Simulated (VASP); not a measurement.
# Al4MoS2 (an interface model) in VASP: a series of runs, part 2 of 2

VASP 6.6.1. The steps go on from the part before.

## Step 3: Single point, PBEsol+D3(BJ)

File INCAR:

```
SYSTEM = Al4MoS2
PREC     = Accurate       ! precision mode
ENCUT    = 400            ! plane-wave cutoff, eV
EDIFF    = 1E-6           ! SCF threshold, eV
ISMEAR   = 1              ! smearing method
SIGMA    = 0.1            ! smearing width, eV
LREAL    = .False.        ! projectors in reciprocal space
LASPH    = .True.         ! aspherical terms in the spheres
NELM     = 120            ! most SCF steps
ALGO     = Normal         ! electronic algorithm
ISIF     = 2              ! what is computed and relaxed
LWAVE    = .False.        ! write WAVECAR
LCHARG   = .True.         ! write CHGCAR
LDIPOL   = .True.       
IDIPOL   = 3            
DIPOL    = 0.5 0.5 0.492
GGA      = PS             ! functional
IVDW     = 12             ! dispersion correction
LELF     = .True.         ! ELF
LVHAR    = .True.       
LVACPOTAV= .True.       
NBANDS   = 73             ! bands
GGA_COMPAT= .False.      
NELMDL   = -8
```

File KPOINTS:

```
regular mesh
0
Gamma
  9 9 1
  0 0 0
```

File POSCAR:

```
Al4MoS2
1.0
    5.6028755909      0.0000000285      0.0000000000
   -2.8014378201      4.8522325817      0.0000000000
    0.0000000000      0.0000000000     24.5947325440
Al S Mo
12 6 3
Direct
    0.0000000000      0.0000000000      0.2846137882
    0.0000000000      0.5000000000      0.2846137882
    0.5000000000      1.0000000000      0.2846137882
    0.5000000000      0.5000000000      0.2846137882
    0.3332154731      0.1650845157      0.3795650715
    0.3318690426      0.6667845269      0.3795650715
    0.8333333333      0.1666666667      0.3798824313
    0.8349154843      0.6681309574      0.3795650715
    0.6677477044      0.3339136151      0.4731493226
    0.6660863849      0.8338340893      0.4731493226
    0.1661659107      0.3322522956      0.4731493226
    0.1666666667      0.8333333333      0.4787006841
    0.8333333333      0.1666666667      0.5800553734
    0.5000000000      0.5000000000      0.5801174988
    0.1666666667      0.8333333333      0.5811802417
    0.8333333333      0.1666666667      0.7047753845
    0.5000000000      0.5000000000      0.7047654350
    0.1666666667      0.8333333333      0.7041782549
    0.1666047087      0.4976145733      0.6428133538
    0.8310098645      0.8333952913      0.6428133538
    0.5023854267      0.1689901355      0.6428133538
```

Potentials or basis: VASP PAW PBE potentials, release 64 (Al, S, Mo_sv).

Run with:

```console
$ cat potpaw_PBE.64/Al/POTCAR potpaw_PBE.64/S/POTCAR potpaw_PBE.64/Mo_sv/POTCAR > POTCAR
$ mpirun -np 1 vasp_std > vasp.out
```

OUTCAR:

```text
SYSTEM = Al4MoS2
   PREC = Accurate
   ENCUT = 400
   EDIFF = 1E-6
   ISMEAR = 1
   LREAL = .False.
   LASPH = .True.
   NELM = 120
   ISIF = 2
   GGA = PS
   IVDW = 12
   NELMDL = -8
 IVDW          = 12

 ion  position               nearest neighbor table
   1  0.000  0.000  0.285-   2 2.80   2 2.80   3 2.80   3 2.80   4 2.80   4 2.80   8 2.84   5 2.84
                             7 2.85
   2  0.000  0.500  0.285-   1 2.80   1 2.80   4 2.80   4 2.80   3 2.80   3 2.80   6 2.84   8 2.84
                             7 2.85
   3  0.500  0.000  0.285-   4 2.80   4 2.80   1 2.80   1 2.80   2 2.80   2 2.80   5 2.84   6 2.84
                             7 2.85
   4  0.500  0.500  0.285-   3 2.80   3 2.80   2 2.80   2 2.80   1 2.80   1 2.80   6 2.85   5 2.85
                             8 2.85
   5  0.333  0.165  0.380-   6 2.79   8 2.79   7 2.80   7 2.81   6 2.81   8 2.81  11 2.82   9 2.82
                             3 2.84   1 2.84   4 2.85  12 2.92
   6  0.332  0.667  0.380-   5 2.79   8 2.79   7 2.80   7 2.81   5 2.81   8 2.81  10 2.82  11 2.82
                             2 2.84   3 2.84   4 2.85  12 2.92
   7  0.833  0.167  0.380-   5 2.80   6 2.80   8 2.80   8 2.81   6 2.81   5 2.81   9 2.81  10 2.81
                            11 2.81   2 2.85   3 2.85   1 2.85
   8  0.835  0.668  0.380-   6 2.79   5 2.79   7 2.80   7 2.81   6 2.81   5 2.81   9 2.82  10 2.82
                             1 2.84   2 2.84   4 2.85  12 2.92
   9  0.668  0.334  0.473-  10 2.80  11 2.80  12 2.80   7 2.81  10 2.81  11 2.81  12 2.81   8 2.82
                             5 2.82
  10  0.666  0.834  0.473-   9 2.80  11 2.80  12 2.80   7 2.81   9 2.81  11 2.81  12 2.81   6 2.82
                             8 2.82
  11  0.166  0.332  0.473-   9 2.80  10 2.80  12 2.80   7 2.81   9 2.81  10 2.81  12 2.81   5 2.82
                             6 2.82
  12  0.167  0.833  0.479-  15 2.52  10 2.80   9 2.80  11 2.80  11 2.81   9 2.81  10 2.81   6 2.92
                             5 2.92   8 2.92
  13  0.833  0.167  0.580-  20 2.42  21 2.42  19 2.42
  14  0.500  0.500  0.580-  21 2.42  20 2.42  19 2.42
  15  0.167  0.833  0.581-  19 2.42  21 2.42  20 2.42  12 2.52
  16  0.833  0.167  0.705-  20 2.41  21 2.41  19 2.41
  17  0.500  0.500  0.705-  21 2.41  20 2.41  19 2.41
  18  0.167  0.833  0.704-  19 2.41  21 2.41  20 2.41
  19  0.167  0.498  0.643-  16 2.41  17 2.41  18 2.41  15 2.42  14 2.42  13 2.42  20 3.22  21 3.22
                            21 3.22  20 3.22  20 3.26  21 3.26
  20  0.831  0.833  0.643-  16 2.41  17 2.41  18 2.41  15 2.42  14 2.42  13 2.42  21 3.22  19 3.22
                            21 3.22  19 3.22  19 3.26  21 3.26
  21  0.502  0.169  0.643-  16 2.41  17 2.41  18 2.41  15 2.42  14 2.42  13 2.42  20 3.22  19 3.22
                            19 3.22  20 3.22  19 3.26  20 3.26

  LATTYP: Found a hexagonal cell.
 ALAT       =     5.6028755909
 C/A-ratio  =     4.3896624412

  Lattice vectors:

 A1 = (   5.6028755909,   0.0000000285,   0.0000000000)
 A2 = (  -2.8014378201,   4.8522325817,   0.0000000000)
 A3 = (   0.0000000000,   0.0000000000,  24.5947325440)

Analysis of symmetry for initial positions (statically):
=====================================================================
 Subroutine PRICEL returns:
 Original cell was already a primitive cell.

 Routine SETGRP: Setting up the symmetry group for a
 hexagonal supercell.

 Subroutine GETGRP returns: Found  3 space group operations
 (whereof  1 operations were pure point group operations)
 out of a pool of 24 trial point group operations.

The static configuration has the point symmetry C_1 .
 The point group associated with its full space group is C_3 .

Analysis of symmetry for dynamics (positions and initial velocities):
=====================================================================
 Subroutine PRICEL returns:
 Original cell was already a primitive cell.

[... 130 lines left out ...]
   ISPIN  =      1    spin polarized calculation?
   LNONCOLLINEAR =      F non collinear calculations
   LSORBIT =      F    spin-orbit coupling
   LASPH  =      T    aspherical Exc in radial PAW
   ENCUT  =  400.0 eV  29.40 Ry    5.42 a.u.   9.14  9.14 40.11*2*pi/ulx,y,z
   NELM   =    120;   NELMIN=  2; NELMDL= -8     # of ELM steps
   EDIFF  = 0.1E-05   stopping-criterion for ELM
   LREAL  =      F    real-space projection
   EDIFFG = 0.1E-04   stopping-criterion for IOM
   NSW    =      0    number of steps for IOM
   IBRION =     -1    ionic relax: 0-MD 1-quasi-New 2-CG
   NFREE  =      0    steps in history (QN), initial steepest desc. (CG)
   ISIF   =      2    stress and relaxation
   ISYM   =      2    0-nonsym 1-usesym 2-fastsym
   POTIM  = 0.5000    time-step for ionic-motion
   TEBEG  =    0.0;   TEEND  =   0.0 temperature during run
   PSTRESS=    0.0 pullay stress
   NELECT =     114.0000    total number of electrons
   NUPDOWN=      -1.0000    fix difference up-down
   EMIN   =  10.00;   EMAX   =-10.00  energy-range for DOS
   EFERMI =   0.00;   METHOD = LEGACY
   ISMEAR =     1;   SIGMA  =   0.10  broadening in eV -4-tet -1-fermi 0-gaus
   EFERMI_NEDOS =   21; number of points for ismear=-14 and -15
   IALGO  =     38    algorithm
   IMIX   =      4    mixing-type and parameters
     AMIX     =   0.40;   BMIX     =  1.00
     AMIX_MAG =   1.60;   BMIX_MAG =  1.00
  volume/ion in A,a.u.               =      31.84       214.87
  Fermi-wavevector in a.u.,A,eV,Ry     =   0.907775  1.715446 11.211955  0.824055
  Thomas-Fermi vector in A             =   2.031622
   LORBIT       =      0    0 simple, 1 ext, 2 COOP (PROOUT), +10 PAW based schemes
   GGA     = PS    functional components
   LHFCALC =     F    Hartree Fock is set to
   AEXX    =    0.0000 exact exchange contribution
   IVDW    =    12    specifies the selected vdW correction
   LEPSILON=     F    determine dielectric tensor
   LRPA    =     F    only Hartree local field effects (RPA)
 non-spin polarized calculation
 Methfessel and Paxton  Order N= 1 SIGMA  =   0.10
  energy-cutoff  :      400.00
  volume of cell :      668.64
 maximum number of plane-waves:     12192
 NGX is ok and might be reduce to    40
   NGX = 19   NGY = 19   NGZ = 81

 dipolmoment           0.000000      0.000000     -0.674989 electrons x Angstroem

 number of electron     113.9999999 magnetization

 dipolmoment           0.000000      0.000000      0.084881 electrons x Angstroem

 Free energy of the ion-electron system (eV)
  ---------------------------------------------------
  ext. energy  EPLUGINS =         0.00000000
  ---------------------------------------------------
  free energy    TOTEN  =      -116.50015556 eV

  energy without entropy =     -116.49888278  energy(sigma->0) =     -116.49973130

 E-fermi :   2.4754     XC(G=0):  -6.1955

 val. band max:        2.4186059128   @ k =   0.3333   0.0000   0.0000
 cond. band min:       2.4877880218   @ k =   0.1111  -0.0000   0.0000
 fundamental gap:      0.0691821090
 Fermi energy:         2.4754495948

 k-point     1 :       0.0000    0.0000    0.0000
  band No.  band energies     occupation
      1     -59.8077      2.00000
      2     -59.7725      2.00000
      3     -59.7725      2.00000
      4     -34.0825      2.00000
      5     -34.0670      2.00000
      6     -34.0321      2.00000
[... 1069 lines left out ...]
     68       4.3819     -0.00000
     69       4.4826      0.00000
 [bands above 69 left out]

------------------------ aborting loop because EDIFF is reached ----------------------------------------

 Edisp (eV)   -5.87723

 E8    (eV) :    -3.9058

  FORCE on cell =-STRESS in cart. coord.  units (eV):
  Direction    XX          YY          ZZ          XY          YZ          ZX
  --------------------------------------------------------------------------------------
  -------------------------------------------------------------------------------------
  Total     -13.85981   -13.85981    -0.15995    -0.00000     0.00000     0.00000
  in kB     -33.21033   -33.21033    -0.38327    -0.00000     0.00000     0.00000
  external pressure =      -22.27 kB  Pullay stress =        0.00 kB

 VOLUME and BASIS-vectors are now :
 -----------------------------------------------------------------------------
  energy-cutoff  :      400.00
  volume of cell :      668.64
      direct lattice vectors                 reciprocal lattice vectors
     5.602875591  0.000000029  0.000000000     0.178479779  0.103045350  0.000000000
    -2.801437820  4.852232582  0.000000000    -0.000000001  0.206090697  0.000000000
     0.000000000  0.000000000 24.594732544     0.000000000  0.000000000  0.040659113

 POSITION                                       TOTAL-FORCE (eV/Angst)
 -----------------------------------------------------------------------------------
      0.00000      0.00000      7.00000         0.012609      0.002844     -0.021359
     -1.40072      2.42612      7.00000        -0.008768      0.009498     -0.021359
      2.80144      0.00000      7.00000        -0.003841     -0.012342     -0.021359
      1.40072      2.42612      7.00000        -0.000000      0.000000      0.053470
      1.40449      0.80103      9.33530        -0.000157      0.002765     -0.001071
     -0.00853      3.23539      9.33530         0.002473     -0.001247     -0.001071
[... 13 lines left out ...]
      2.32134      4.04383     15.80982         0.000378     -0.000361      0.015569
      2.34139      0.81998     15.80982        -0.000502     -0.000147      0.015569
 -----------------------------------------------------------------------------------
    total drift:                               -0.000000      0.000001      0.001027

  FREE ENERGIE OF THE ION-ELECTRON SYSTEM (eV)
  ---------------------------------------------------
  free  energy   TOTEN  =      -122.3773876208 eV

  energy  without entropy=     -122.3761148405  energy(sigma->0) =     -122.37696336

 vacuum level on the upper side and lower side of the slab         6.979         6.414
```

Run time: 57 min. Hardware: 1 thread of Intel Xeon 8259CL, shared host; peak memory 0.81 GiB.

Results:

- Free energy: -122.3774 eV
- Largest force: 0.053 eV/Å
- Band gap on the k mesh: zero (bands 57 and 58 overlap by 1.06 eV)
- Dispersion energy per atom: -0.280 eV

Forces on the atoms (eV/Å):
```
Al   0.013  0.003 -0.021
Al  -0.009  0.009 -0.021
Al  -0.004 -0.012 -0.021
Al   0.000  0.000  0.053
Al   0.000  0.003 -0.001
Al   0.002 -0.001 -0.001
Al   0.000  0.000 -0.001
Al  -0.002 -0.002 -0.001
Al   0.000 -0.001 -0.004
Al   0.001  0.000 -0.004
Al   0.000  0.000 -0.004
Al   0.000  0.000 -0.016
S    0.000  0.000 -0.006
S    0.000  0.000 -0.005
S    0.000  0.000 -0.003
S    0.000  0.000  0.003
S    0.000  0.000  0.002
S    0.000  0.000  0.006
Mo   0.000  0.001  0.016
Mo   0.000  0.000  0.016
Mo  -0.001  0.000  0.016
```

Caveat: the PAW data sets were made with another functional, which shifts forces and pressure a little.

The gap in the log of VASP goes by the Fermi energy; the results here count the filled bands.